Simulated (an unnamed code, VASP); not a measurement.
**LiCl in VASP and in the unnamed code**

```
CELL_PARAMETERS angstrom
0.00000 2.54212 2.54212
2.54212 0.00000 2.54212
2.54212 2.54212 0.00000
ATOMIC_POSITIONS crystal
Li 0.00000 0.00000 0.00000
Cl 0.50000 0.50000 0.50000
```

Alike in both runs: task single point; functional LDA; k mesh 6 × 6 × 6; occupations gaussian, width 0.1 eV; no spin polarisation.

|  | VASP | unnamed code |
| --- | --- | --- |
| version | VASP 6.6.1 | unnamed code |
| potentials or method | VASP PAW LDA potentials, release 64 (Li_sv, Cl), cutoff 520 eV | scalar-relativistic, plane waves, PAW |
| valence electrons in the cell | 10 | 10 |

The unnamed code gave:

```
gap on the k mesh at the Fermi level (eV) : 6.15
least direct gap on the mesh (eV)         : 6.15
```

Task: Which values does VASP return?

Result: gap on the k mesh at the Fermi level (eV): 6.16; least direct gap on the mesh (eV): 6.16.

LDA's correlation is that of Perdew and Zunger in VASP and of Perdew and Wang (1992) in the unnamed code.

Noted on VASP's run: the cutoff is short for stress, so the pressure is rough.

Cost of the runs:

- unnamed code: 0.35 s of wall time on 2 threads of an Arm Neoverse V1, started by `dft run input.yaml --threads 2 --pin off --max-ram 5120MiB --backend cpu --events-out ev --progress --plain --runs-dir out`.

Each run was timed once on a shared host, so it is rough. A time includes anything else that the run computed. The unnamed code was a development build. These times show the scale of the cost.
